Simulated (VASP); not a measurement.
# DyNb (Fm-3m) in VASP: single point with PBE

Aim: the single point of DyNb with PBE.

Program: VASP 6.6.1. These are calculated values, not measurements. Logs are shortened: lines on timing, memory, paths and dates and some standing lists are left out, and cuts for length are marked.

### Step 1. The cell of the first run

The structure is cubic, space group Fm-3m (No. 225). Conventional cell: a = 5.859 Å, b = 5.859 Å, c = 5.859 Å, α = 90.00°, β = 90.00°, γ = 90.00°. Within 3.9 Å of Dy (site symmetry m-3m) lie 6 Nb at 2.93 Å. Within 3.9 Å of Nb (site symmetry m-3m) lie 6 Dy at 2.93 Å.

### Step 2. Single point, PBE

The input, INCAR:

```
SYSTEM = DyNb
ALGO = Normal
EDIFF = 1E-6
ENCUT = 600
GGA = PE
GGA_COMPAT = .FALSE.
ISIF = 2
ISMEAR = -1
LASPH = .TRUE.
LCHARG = .FALSE.
LMAXMIX = 6
LREAL = .FALSE.
LWAVE = .FALSE.
NBANDS = 24
NELM = 200
PREC = Accurate
SIGMA = 0.1
```

The input, KPOINTS:

```
k-points
0
G
  7 7 7
  0 0 0
```

The input, POSCAR:

```
DyNb
1.0
    0.0000000000      2.9293283800      2.9293283800
    2.9293283800      0.0000000000      2.9293283800
    2.9293283800      2.9293283800      0.0000000000
Dy Nb
1 1
Direct
    0.0000000000      0.0000000000      0.0000000000
    0.5000000000      0.5000000000      0.5000000000
```

Potentials or basis: VASP PAW PBE potentials, release 64 (Dy, Nb_sv).

The run is started by

```sh
> cat potpaw_PBE.64/Dy/POTCAR potpaw_PBE.64/Nb_sv/POTCAR > POTCAR
> mpirun -np 1 vasp_std > vasp.out
```

OUTCAR:

```text
SYSTEM = DyNb
   EDIFF = 1E-6
   ENCUT = 600
   GGA = PE
   ISIF = 2
   ISMEAR = -1
   LASPH = .TRUE.
   LREAL = .FALSE.
   NELM = 200
   PREC = Accurate

 ion  position               nearest neighbor table
   1  0.000  0.000  0.000-   2 2.93   2 2.93   2 2.93   2 2.93   2 2.93   2 2.93
   2  0.500  0.500  0.500-   1 2.93   1 2.93   1 2.93   1 2.93   1 2.93   1 2.93

  LATTYP: Found a face centered cubic cell.
 ALAT       =     5.8586567600

  Lattice vectors:

 A1 = (   0.0000000000,   2.9293283800,   2.9293283800)
 A2 = (   2.9293283800,   0.0000000000,   2.9293283800)
 A3 = (   2.9293283800,   2.9293283800,   0.0000000000)

Analysis of symmetry for initial positions (statically):
=====================================================================
 Subroutine PRICEL returns:
 Original cell was already a primitive cell.

 Routine SETGRP: Setting up the symmetry group for a
 face centered cubic supercell.

 Subroutine GETGRP returns: Found 48 space group operations
 (whereof 48 operations were pure point group operations)
 out of a pool of 48 trial point group operations.

The static configuration has the point symmetry O_h .

Analysis of symmetry for dynamics (positions and initial velocities):
=====================================================================
 Subroutine PRICEL returns:
 Original cell was already a primitive cell.

 Routine SETGRP: Setting up the symmetry group for a
 face centered cubic supercell.

 Subroutine GETGRP returns: Found 48 space group operations
 (whereof 48 operations were pure point group operations)
 out of a pool of 48 trial point group operations.

The dynamic configuration has the point symmetry O_h .

 Subroutine INISYM returns: Found 48 space group operations
 (whereof 48 operations are pure point group operations),
 and found     1 'primitive' translations

----------------------------------------------------------------------------------------

                                     Primitive cell

  volume of cell :      50.2729

  direct lattice vectors                    reciprocal lattice vectors
     0.000000000  2.929328380  2.929328380    -0.170687589  0.170687589  0.170687589
     2.929328380  0.000000000  2.929328380     0.170687589 -0.170687589  0.170687589
     2.929328380  2.929328380  0.000000000     0.170687589  0.170687589 -0.170687589
[... 72 lines left out ...]
   ICHARG =      2    charge: 1-file 2-atom 10-const
   ISPIN  =      1    spin polarized calculation?
   LNONCOLLINEAR =      F non collinear calculations
   LSORBIT =      F    spin-orbit coupling
   LASPH  =      T    aspherical Exc in radial PAW
   ENCUT  =  600.0 eV  44.10 Ry    6.64 a.u.   8.27  8.27  8.27*2*pi/ulx,y,z
   NELM   =    200;   NELMIN=  2; NELMDL= -5     # of ELM steps
   EDIFF  = 0.1E-05   stopping-criterion for ELM
   LREAL  =      F    real-space projection
   EDIFFG = 0.1E-04   stopping-criterion for IOM
   NSW    =      0    number of steps for IOM
   IBRION =     -1    ionic relax: 0-MD 1-quasi-New 2-CG
   NFREE  =      0    steps in history (QN), initial steepest desc. (CG)
   ISIF   =      2    stress and relaxation
   ISYM   =      2    0-nonsym 1-usesym 2-fastsym
   POTIM  = 0.5000    time-step for ionic-motion
   TEBEG  =    0.0;   TEEND  =   0.0 temperature during run
   PSTRESS=    0.0 pullay stress
   NELECT =      33.0000    total number of electrons
   NUPDOWN=      -1.0000    fix difference up-down
   EMIN   =  10.00;   EMAX   =-10.00  energy-range for DOS
   EFERMI =   0.00;   METHOD = LEGACY
   ISMEAR =    -1;   SIGMA  =   0.10  broadening in eV -4-tet -1-fermi 0-gaus
   EFERMI_NEDOS =   21; number of points for ismear=-14 and -15
   IALGO  =     38    algorithm
   IMIX   =      4    mixing-type and parameters
     AMIX     =   0.40;   BMIX     =  1.00
     AMIX_MAG =   1.60;   BMIX_MAG =  1.00
  volume/ion in A,a.u.               =      25.14       169.63
  Fermi-wavevector in a.u.,A,eV,Ry     =   1.422770  2.688646 27.541933  2.024275
  Thomas-Fermi vector in A             =   2.543439
   LORBIT       =      0    0 simple, 1 ext, 2 COOP (PROOUT), +10 PAW based schemes
   GGA     = PE    functional components
   LHFCALC =     F    Hartree Fock is set to
   AEXX    =    0.0000 exact exchange contribution
   IVDW    =     0    specifies the selected vdW correction
   LEPSILON=     F    determine dielectric tensor
   LRPA    =     F    only Hartree local field effects (RPA)
 non-spin polarized calculation
  energy-cutoff  :      600.00
  volume of cell :       50.27
 maximum number of plane-waves:      1693
 NGX is ok and might be reduce to    36

 number of electron      32.9999998 magnetization

 Free energy of the ion-electron system (eV)
  ---------------------------------------------------
  ext. energy  EPLUGINS =         0.00000000
  ---------------------------------------------------
  free energy    TOTEN  =       -12.44576266 eV

  energy without entropy =      -11.81322702  energy(sigma->0) =      -12.12949484

 E-fermi :   5.1704     XC(G=0): -10.9336

 val. band max:        5.1460082122   @ k =   0.2857   0.1429   0.0000
 cond. band min:       5.1710959335   @ k =   0.4286   0.2857   0.1429
 fundamental gap:      0.0250877213
 Fermi energy:         5.1704390479

 k-point     1 :       0.0000    0.0000    0.0000
  band No.  band energies     occupation
      1     -49.4820      2.00000
      2     -39.4130      2.00000
      3     -25.5869      2.00000
      4     -25.5869      2.00000
      5     -25.5869      2.00000
      6     -15.5755      2.00000
[... 529 lines left out ...]
     23       8.5471      0.00000
     24       9.1085      0.00000

------------------------ aborting loop because EDIFF is reached ----------------------------------------

  FORCE on cell =-STRESS in cart. coord.  units (eV):
  Direction    XX          YY          ZZ          XY          YZ          ZX
  --------------------------------------------------------------------------------------
  -------------------------------------------------------------------------------------
  Total       -1.4384096     -1.4384096     -1.4384096     -0.0000000     -0.0000000      0.0000000
  in kB      -45.8415185    -45.8415185    -45.8415185     -0.0000000     -0.0000000      0.0000000
  external PRESSURE =     -45.8415185 kB  Pullay stress =       0.0000000 kB

 VOLUME and BASIS-vectors are now :
 -----------------------------------------------------------------------------
  energy-cutoff  :      600.00
  volume of cell :       50.27
      direct lattice vectors                 reciprocal lattice vectors
     0.000000000  2.929328380  2.929328380    -0.170687589  0.170687589  0.170687589
     2.929328380  0.000000000  2.929328380     0.170687589 -0.170687589  0.170687589
     2.929328380  2.929328380  0.000000000     0.170687589  0.170687589 -0.170687589

 POSITION                                       TOTAL-FORCE (eV/Angst)
 -----------------------------------------------------------------------------------
      0.00000      0.00000      0.00000         0.000000      0.000000      0.000000
      2.92933      2.92933      2.92933        -0.000000     -0.000000     -0.000000
 -----------------------------------------------------------------------------------
    total drift:                                0.000000      0.000000      0.000000

  FREE ENERGIE OF THE ION-ELECTRON SYSTEM (eV)
  ---------------------------------------------------
  free  energy   TOTEN  =       -12.4457626563 eV

  energy  without entropy=      -11.8132270197  energy(sigma->0) =      -12.12949484
```

OSZICAR:

```text
N       E                     dE             d eps       ncg     rms          rms(c)
DAV:   1     0.268926273663E+03    0.26893E+03   -0.14684E+04  1368   0.781E+03
[... 11 lines left out ...]
DAV:  13    -0.124473943676E+02   -0.74425E-03   -0.20267E-03  1344   0.214E+00    0.948E-01
DAV:  14    -0.124459238562E+02    0.14705E-02   -0.54069E-04  1552   0.762E-01    0.366E-01
DAV:  15    -0.124457956805E+02    0.12818E-03   -0.65016E-04  1896   0.221E-01    0.160E-01
DAV:  16    -0.124457705585E+02    0.25122E-04   -0.55506E-05  1584   0.132E-01    0.848E-02
DAV:  17    -0.124457609423E+02    0.96162E-05   -0.23980E-05  1552   0.164E-01    0.499E-02
DAV:  18    -0.124457632042E+02   -0.22619E-05   -0.21983E-05  1696   0.515E-02    0.185E-02
DAV:  19    -0.124457626563E+02    0.54787E-06   -0.43922E-07   760   0.156E-02
   1 F= -.12445763E+02 E0= -.12129495E+02  d E =-.632536E+00
```

stdout:

```text
POSCAR found type information on POSCAR DyNb
 POSCAR found :  2 types and       2 ions
 scaLAPACK will be used
 LDA part: xc-table for (Slater+PW92), standard interpolation
 POSCAR, INCAR and KPOINTS ok, starting setup
 FFT: planning ... GRIDC
 FFT: planning ... GRID_SOFT
 FFT: planning ... GRID
 WAVECAR not read
 entering main loop
```

Run time: 1.8 min. Hardware: 1 thread of Intel Xeon 8259CL, shared host; peak memory 0.23 GiB.

Results:

```yaml
Free_energy: -12.4458 eV
Pressure: -4.6 GPa
Band_gap_on_the_k_mesh: zero (an odd number of electrons rules out a gap without spin polarisation)
```

Caveat: the cell stands under tension; spin-orbit coupling is left out, which moves the levels of the heavy elements; semilocal functionals describe open f shells poorly, which spoils levels, moments and volumes. Spin polarisation is off, so any magnetic state and its effect on volume and gap are missing.

The gap in the log of VASP goes by the Fermi energy; the results here count the filled bands.